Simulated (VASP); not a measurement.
# Au in VASP: single point with PBE

Aim: the single point of Au with PBE.

All numbers are computed with VASP 6.6.1; they aren't measurements. Logs are shortened: lines on timing, memory, paths and dates and some standing lists are left out, and cuts for length are marked.

### 1 The cell of the first run

The cell holds a slab with vacuum, 6 atoms: a = 2.940 Å, b = 2.940 Å, c = 20.404 Å, α = 90.00°, β = 90.00°, γ = 60.00°.

### 2 Single point, PBE (the distance across one plane changed)

File INCAR:

```
ALGO = Fast
EDIFF = 1E-6
ENCUT = 520
GGA = PE
ISIF = 2
ISMEAR = 0
LASPH = True
LCHARG = True
LELF = True
LREAL = False
LVHAR = True
LWAVE = False
NBANDS = 42
NELM = 100
PREC = Accurate
SIGMA = 0.15
```

File KPOINTS:

```
k-points
0
Gamma
  23 23 4
```

File POSCAR:

```
Au
1.0
    2.0790388405     -2.0790388405      0.0000000000
    2.0790388405      0.0000000000     -2.0790388405
   11.7802569771     11.7802569771     11.7802569771
Au
6
Direct
    0.6666666667      0.6666666667      0.0588165730
    0.0000000000      0.0000000000      0.6470999595
    0.3333333333      0.3333333333      0.1764732503
    0.6666666667      0.6666666667      0.4117866049
    0.0000000000      0.0000000000      0.2941299276
    0.3333333333      0.3333333333      0.5294432822
```

Potentials or basis: VASP PAW PBE potentials, release 64 (Au).

The run is started by

```
$ cat potpaw_PBE.64/Au/POTCAR > POTCAR
$ mpirun -np 1 vasp_std > vasp.out
```

OUTCAR:

```text
EDIFF = 1E-6
   ENCUT = 520
   GGA = PE
   ISIF = 2
   ISMEAR = 0
   LASPH = True
   LREAL = False
   NELM = 100
   PREC = Accurate

 ion  position               nearest neighbor table
   1  0.667  0.667  0.059-   3 2.94   3 2.94   3 2.94
   2  0.000  0.000  0.647-   6 2.94   6 2.94   6 2.94
   3  0.333  0.333  0.176-   5 2.94   1 2.94   1 2.94   5 2.94   5 2.94   1 2.94
   4  0.667  0.667  0.412-   6 2.94   6 2.94   5 2.94   5 2.94   5 2.94   6 2.94
   5  0.000  0.000  0.294-   3 2.94   4 2.94   3 2.94   3 2.94   4 2.94   4 2.94
   6  0.333  0.333  0.529-   2 2.94   4 2.94   4 2.94   2 2.94   2 2.94   4 2.94

  LATTYP: Found a hexagonal cell.
 ALAT       =     2.9402049249
 C/A-ratio  =     6.9396535723

  Lattice vectors:

 A1 = (  -2.0790388405,   0.0000000000,   2.0790388405)
 A2 = (   2.0790388405,  -2.0790388405,   0.0000000000)
 A3 = (  11.7802569771,  11.7802569771,  11.7802569771)

Analysis of symmetry for initial positions (statically):
=====================================================================
 Subroutine PRICEL returns:
 Original cell was already a primitive cell.

 Routine SETGRP: Setting up the symmetry group for a
 hexagonal supercell.

 Subroutine GETGRP returns: Found 12 space group operations
 (whereof  6 operations were pure point group operations)
 out of a pool of 24 trial point group operations.

The static configuration has the point symmetry C_3v.
 The point group associated with its full space group is D_3d.

Analysis of symmetry for dynamics (positions and initial velocities):
=====================================================================
 Subroutine PRICEL returns:
 Original cell was already a primitive cell.

 Routine SETGRP: Setting up the symmetry group for a
 hexagonal supercell.

 Subroutine GETGRP returns: Found 12 space group operations
 (whereof  6 operations were pure point group operations)
 out of a pool of 24 trial point group operations.

The dynamic configuration has the point symmetry C_3v.
 The point group associated with its full space group is D_3d.

 Subroutine INISYM returns: Found 12 space group operations
 (whereof  6 operations are pure point group operations),
 and found     1 'primitive' translations

----------------------------------------------------------------------------------------

                                     Primitive cell

  volume of cell :     152.7570

  direct lattice vectors                    reciprocal lattice vectors
     2.079038840 -2.079038840  0.000000000     0.160330498 -0.320660997  0.160330498
     2.079038840  0.000000000 -2.079038840     0.160330498  0.160330498 -0.320660997
    11.780256977 11.780256977 11.780256977     0.028295931  0.028295931  0.028295931

  length of vectors
     2.940204925  2.940204925 20.404003611     0.392727911  0.392727911  0.049009989

  position of ions in fractional coordinates (direct lattice)
     0.666666667  0.666666667  0.058816573
     0.000000000  0.000000000  0.647099959
     0.333333333  0.333333333  0.176473250
     0.666666667  0.666666667  0.411786605
     0.000000000  0.000000000  0.294129928
     0.333333333  0.333333333  0.529443282

  ion indices of the primitive-cell ions
   primitive index   ion index
                 1           1
                 2           2
                 3           3
                 4           4
                 5           5
                 6           6

----------------------------------------------------------------------------------------

 KPOINTS: k-points

Automatic generation of k-mesh.
 Grid dimensions read from file:
 generate k-points for:   23   23    4

 Generating k-lattice:

  Cartesian coordinates                     Fractional coordinates (reciprocal lattice)
     0.006970891 -0.013941782  0.006970891     0.043478261  0.000000000  0.000000000
     0.006970891  0.006970891 -0.013941782     0.000000000  0.043478261  0.000000000
     0.007073983  0.007073983  0.007073983     0.000000000  0.000000000  0.250000000

  Length of vectors
     0.017075127  0.017075127  0.012252497

  Shift w.r.t. Gamma in fractional coordinates (k-lattice)
     0.000000000  0.000000000  0.000000000

 Subroutine IBZKPT returns following result:
 ===========================================

 Found    212 irreducible k-points:

 Following reciprocal coordinates:
            Coordinates               Weight
  0.000000  0.000000  0.000000      1.000000
  0.043478  0.000000  0.000000      6.000000
  0.086957  0.000000  0.000000      6.000000
  0.130435  0.000000  0.000000      6.000000
  0.173913  0.000000  0.000000      6.000000
  0.217391  0.000000  0.000000      6.000000
[... 16 lines left out ...]
 -0.478261  0.043478 -0.000000      6.000000
  0.173913  0.086957  0.000000      6.000000
 [... further k-points ...]
   k-points           NKPTS =    212   k-points in BZ     NKDIM =    212   number of bands    NBANDS=     42
   number of dos      NEDOS =    301   number of ions     NIONS =      6
   total plane-waves  NPLWV =  92160
   dimension x,y,z NGX =    24 NGY =   24 NGZ =  160
   dimension x,y,z NGXF=    48 NGYF=   48 NGZF=  320
   ions per type =               6
   NGX,Y,Z   is equivalent  to a cutoff of  13.57, 13.57, 13.04 a.u.
   NGXF,Y,Z  is equivalent  to a cutoff of  27.14, 27.14, 26.07 a.u.
 SYSTEM =  unknown system
   PREC   = accura    normal or accurate (medium, high low for compatibility)
   ISTART =      0    job   : 0-new  1-cont  2-samecut
   ICHARG =      2    charge: 1-file 2-atom 10-const
   ISPIN  =      1    spin polarized calculation?
   LNONCOLLINEAR =      F non collinear calculations
   LSORBIT =      F    spin-orbit coupling
   LASPH  =      T    aspherical Exc in radial PAW
   ENCUT  =  520.0 eV  38.22 Ry    6.18 a.u.   5.47  5.47 37.94*2*pi/ulx,y,z
   NELM   =    100;   NELMIN=  2; NELMDL= -5     # of ELM steps
   EDIFF  = 0.1E-05   stopping-criterion for ELM
   LREAL  =      F    real-space projection
   EDIFFG = 0.1E-04   stopping-criterion for IOM
   NSW    =      0    number of steps for IOM
   IBRION =     -1    ionic relax: 0-MD 1-quasi-New 2-CG
   NFREE  =      0    steps in history (QN), initial steepest desc. (CG)
   ISIF   =      2    stress and relaxation
   ISYM   =      2    0-nonsym 1-usesym 2-fastsym
   POTIM  = 0.5000    time-step for ionic-motion
   TEBEG  =    0.0;   TEEND  =   0.0 temperature during run
   PSTRESS=    0.0 pullay stress
   NELECT =      66.0000    total number of electrons
   NUPDOWN=      -1.0000    fix difference up-down
   EMIN   =  10.00;   EMAX   =-10.00  energy-range for DOS
   EFERMI =   0.00;   METHOD = LEGACY
   ISMEAR =     0;   SIGMA  =   0.15  broadening in eV -4-tet -1-fermi 0-gaus
   EFERMI_NEDOS =   21; number of points for ismear=-14 and -15
   IALGO  =     68    algorithm
   IMIX   =      4    mixing-type and parameters
     AMIX     =   0.40;   BMIX     =  1.00
     AMIX_MAG =   1.60;   BMIX_MAG =  1.00
  volume/ion in A,a.u.               =      25.46       171.81
  Fermi-wavevector in a.u.,A,eV,Ry     =   1.237625  2.338772 20.840256  1.531716
  Thomas-Fermi vector in A             =   2.372184
   LORBIT       =      0    0 simple, 1 ext, 2 COOP (PROOUT), +10 PAW based schemes
   GGA     = PE    functional components
   LHFCALC =     F    Hartree Fock is set to
   AEXX    =    0.0000 exact exchange contribution
   IVDW    =     0    specifies the selected vdW correction
   LEPSILON=     F    determine dielectric tensor
   LRPA    =     F    only Hartree local field effects (RPA)
 non-spin polarized calculation
 RMM-DIIS sequential band-by-band and
 Gauss-broadening in eV      SIGMA  =   0.15
  energy-cutoff  :      520.00
  volume of cell :      152.76
 maximum number of plane-waves:      4204
 NGX is ok and might be reduce to    24

 number of electron      65.9999992 magnetization

 Free energy of the ion-electron system (eV)
  ---------------------------------------------------
  ext. energy  EPLUGINS =         0.00000000
  ---------------------------------------------------
  free energy    TOTEN  =       -18.66830970 eV

  energy without entropy =      -18.64718584  energy(sigma->0) =      -18.65774777

 E-fermi :   4.5643     XC(G=0):  -9.4745

 val. band max:        4.5178590228   @ k =   0.3043   0.0870   0.5000
 cond. band min:       4.5727770081   @ k =   0.1304   0.0435   0.5000
 fundamental gap:      0.0549179853
 Fermi energy:         4.5643292416

 k-point     1 :       0.0000    0.0000    0.0000
  band No.  band energies     occupation
      1      -4.5715      2.00000
      2      -3.9603      2.00000
      3      -3.1562      2.00000
      4      -2.4950      2.00000
      5      -2.1822      2.00000
      6      -2.1540      2.00000
[... 34 lines left out ...]
     41      11.9705      0.00000
     42      15.6758      0.00000

 k-point     2 :       0.0435    0.0000    0.0000
  band No.  band energies     occupation
      1      -4.5159      2.00000
      2      -3.9058      2.00000
      3      -3.1021      2.00000
      4      -2.4425      2.00000
      5      -2.1330      2.00000
      6      -2.1032      2.00000
[... 34 lines left out ...]
     41      12.0024      0.00000
     42      15.7126      0.00000

 k-point     3 :       0.0870    0.0000    0.0000
  band No.  band energies     occupation
      1      -4.3510      2.00000
      2      -3.7451      2.00000
      3      -2.9440      2.00000
      4      -2.2899      2.00000
      5      -1.9897      2.00000
      6      -1.9559      2.00000
[... 34 lines left out ...]
     41      12.0982      0.00000
     42      15.8194      0.00000

 k-point     4 :       0.1304    0.0000    0.0000
  band No.  band energies     occupation
      1      -4.0843      2.00000
      2      -3.4881      2.00000
      3      -2.6957      2.00000
      4      -2.0549      2.00000
      5      -1.7675      2.00000
      6      -1.7287      2.00000
[... 844 lines left out ...]
     41      10.2677      0.00000
     42      11.3051      0.00000

 k-point    23 :      -0.4783    0.0435   -0.0000
  band No.  band energies     occupation
      1      -2.1244      2.00000
      2      -1.9142      2.00000
      3      -1.7108      2.00000
      4      -1.6432      2.00000
      5      -1.6273      2.00000
      6      -1.2982      2.00000
[... 34 lines left out ...]
     41      10.1855      0.00000
     42      10.4041      0.00000

 k-point    24 :       0.1739    0.0870    0.0000
  band No.  band energies     occupation
      1      -3.9276      2.00000
      2      -3.3384      2.00000
      3      -2.5521      2.00000
      4      -1.9173      2.00000
      5      -1.6369      2.00000
      6      -1.5984      2.00000
[... 34 lines left out ...]
     41      12.3526      0.00000
     42      16.0553      0.00000

 [... further k-points ...]
[... 5 lines left out ...]
  --------------------------------------------------------------------------------------
  -------------------------------------------------------------------------------------
  Total       -1.7354041     -1.7354041     -1.7354041      0.9180453      0.9180453      0.9180453
  in kB      -18.2016174    -18.2016174    -18.2016174      9.6288293      9.6288293      9.6288293
  external PRESSURE =     -18.2016174 kB  Pullay stress =       0.0000000 kB

 VOLUME and BASIS-vectors are now :
 -----------------------------------------------------------------------------
  energy-cutoff  :      520.00
  volume of cell :      152.76
      direct lattice vectors                 reciprocal lattice vectors
     2.079038840 -2.079038840  0.000000000     0.160330498 -0.320660997  0.160330498
     2.079038840  0.000000000 -2.079038840     0.160330498  0.160330498 -0.320660997
    11.780256977 11.780256977 11.780256977     0.028295931  0.028295931  0.028295931

 POSITION                                       TOTAL-FORCE (eV/Angst)
 -----------------------------------------------------------------------------------
      3.46493     -0.69315     -0.69315        -0.048171     -0.048171     -0.048171
      7.62300      7.62300      7.62300         0.048171      0.048171      0.048171
      3.46493      1.38589      1.38589         0.071425      0.071425      0.071425
      7.62300      3.46493      3.46493         0.016105      0.016105      0.016105
      3.46493      3.46493      3.46493        -0.016105     -0.016105     -0.016105
      7.62300      5.54396      5.54396        -0.071425     -0.071425     -0.071425
 -----------------------------------------------------------------------------------
    total drift:                               -0.000003     -0.000003     -0.000003

  FREE ENERGIE OF THE ION-ELECTRON SYSTEM (eV)
  ---------------------------------------------------
  free  energy   TOTEN  =       -18.6683097046 eV

  energy  without entropy=      -18.6471858416  energy(sigma->0) =      -18.65774777
```

Wall time 32 min (1 thread of Oxide Virtual Turin-like, shared host); peak memory 0.94 GiB.

Results:

```yaml
Free_energy: -18.6683 eV
Largest_force: 0.124 eV/Å
Band_gap_on_the_k_mesh: zero (bands 33 and 34 overlap by 4.78 eV)
```

Forces on the atoms (eV/Å):
```
Au  -0.048 -0.048 -0.048
Au   0.048  0.048  0.048
Au   0.071  0.071  0.071
Au   0.016  0.016  0.016
Au  -0.016 -0.016 -0.016
Au  -0.071 -0.071 -0.071
```

Levels at points of the mesh, in eV from the Fermi level:
```csv
k point,band 32,band 33,band 34,band 35,band 36,band 37
"(0.00, 0.00, 0.00)",-2.14,-2.14,-1.99,-1.99,-0.67,0.06
"(0.00, 0.00, 0.50)",-2.14,-2.14,-1.99,-1.99,-0.69,0.09
```

Caveat: the cell differs from its parent crystal (the distance across one plane changed); there is no dipole correction, which matters where the two faces differ; spin-orbit coupling is left out, which moves the levels of the heavy elements.

The gap in the log of VASP goes by the Fermi energy; the results here count the filled bands.